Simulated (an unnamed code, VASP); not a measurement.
## Ta: VASP beside the unnamed code

```
Ta
1.0
     2.90037    0.00000    0.00000
    -1.45019    2.51180    0.00000
     0.00000    0.00000    5.16627
Ta
2
Cartesian
  1.2252 0.8373 3.4247
  0.0000 1.6745 1.2916
```

Alike in both runs: task single point; functional PBEsol; k mesh 18 × 18 × 10; occupations gaussian, width 0.15 eV; no spin polarisation.

|  | VASP | unnamed code |
| --- | --- | --- |
| version | VASP 6.6.1 | unnamed code |
| potentials or method | VASP PAW PBE potentials, release 64 (Ta_pv) | scalar-relativistic, plane waves, PAW |
| plane-wave cutoff (eV) | 520 | 420 |
| valence electrons in the cell | 22 | 26 |

|  | VASP | unnamed code | unnamed code less VASP |
| --- | --- | --- | --- |
| gap on the k mesh at the Fermi level (eV) | none | none | - |
| pressure (GPa) | 8.0 | 7.8 | -0.25 |
| traceless stress, the component that is largest in VASP (GPa) | -4.82 | -4.82 | -0.001 |
| rms of the force components (eV/Å) | 2.271 | 2.261 | -0.0101 |

VASP's potentials were made for PBE, not for PBEsol. Atom by atom the forces differ by 0.011 eV/Å (rms over components). A gap of «none» marks a metal or a gap that the smearing closes. VASP's potentials hold 22 valence electrons a cell and the unnamed code's 26, so a difference there can come from the potentials and not from the codes.

Spin-orbit coupling is off throughout.

Cost of the runs:

- unnamed code: 51 s of wall time on 1 thread of an Intel Xeon at 2.7 GHz, started by `dft run input.yaml --threads 1 --pin off --max-ram 2560MiB --backend cpu --events-out ev --progress --plain --runs-dir out`.

Each run was timed once on a host shared with other jobs, which can slow it. A time includes anything else that the run computed. The unnamed code was a development build.
